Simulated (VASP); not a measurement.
Here is a VASP 6.6.1 calculation.

Contents of INCAR:

```
SYSTEM = ScGa5S
PREC     = Accurate       ! precision mode
ENCUT    = 600            ! plane-wave cutoff, eV
EDIFF    = 1E-7           ! SCF threshold, eV
ISMEAR   = 0              ! smearing method
SIGMA    = 0.2            ! smearing width, eV
LREAL    = .False.        ! projectors in reciprocal space
LASPH    = .True.         ! aspherical terms in the spheres
NELM     = 60             ! most SCF steps
ALGO     = Normal         ! electronic algorithm
ISIF     = 3              ! what is computed and relaxed
LWAVE    = .False.        ! write WAVECAR
LCHARG   = .False.        ! write CHGCAR
GGA      = PE             ! functional
IBRION   = 2              ! ionic algorithm
NSW      = 36             ! ionic steps
EDIFFG   = -0.08          ! ionic threshold
```

File KPOINTS:

```
regular mesh
0
Gamma
  4 4 3
  0 0 0
```

POSCAR

```
ScGa5S
1.0
    4.2000000000      0.0000000000      0.0000000000
    0.0000000000      4.2000000000      0.0000000000
    0.0000000000      0.0000000000      7.2600000000
Sc Ga S
1 5 1
Direct
    0.0000000000      0.0000000000      0.0000000000
    0.0000000000      0.5000000000      0.6900000000
    0.5000000000      0.0000000000      0.6900000000
    0.0000000000      0.5000000000      0.3100000000
    0.5000000000      0.0000000000      0.3100000000
    0.5000000000      0.5000000000      0.0000000000
    0.0000000000      0.0000000000      0.5000000000
```

Potentials or basis: VASP PAW PBE potentials, release 64 (Sc_sv, Ga_d, S).

Launch:

```bash
$ cat potpaw_PBE.64/Sc_sv/POTCAR potpaw_PBE.64/Ga_d/POTCAR potpaw_PBE.64/S/POTCAR > POTCAR
$ mpirun -np 1 vasp_std > vasp.out
```

(1) What does it give for the band gap on the k mesh?

(2) What does it give for the relaxed cell?

(3) Estimate the space group after relaxing (to 0.1 Å).

(4) What does it give for the relaxed volume?

Results:

(1) zero (bands 41 and 42 overlap by 1.54 eV).

(2) a = 3.945 Å, b = 3.945 Å, c = 8.589 Å, α = 90.00°, β = 90.00°, γ = 90.00°.

(3) P4/mmm (No. 123).

(4) 19.10 Å³/atom.

Caveat: the k points lie up to 0.40 Å⁻¹ apart in the final cell, too coarse for converged energies and pressures of a metal; a cell axis changed by over 15 % at a fixed basis, so the end point is rough.

Cost: the PBE cell relaxation behind this (7 atoms in its input) took 22 min of wall time on one MPI rank of Intel Xeon Platinum 8375C (Ice Lake). The host was shared, so the time is rough.
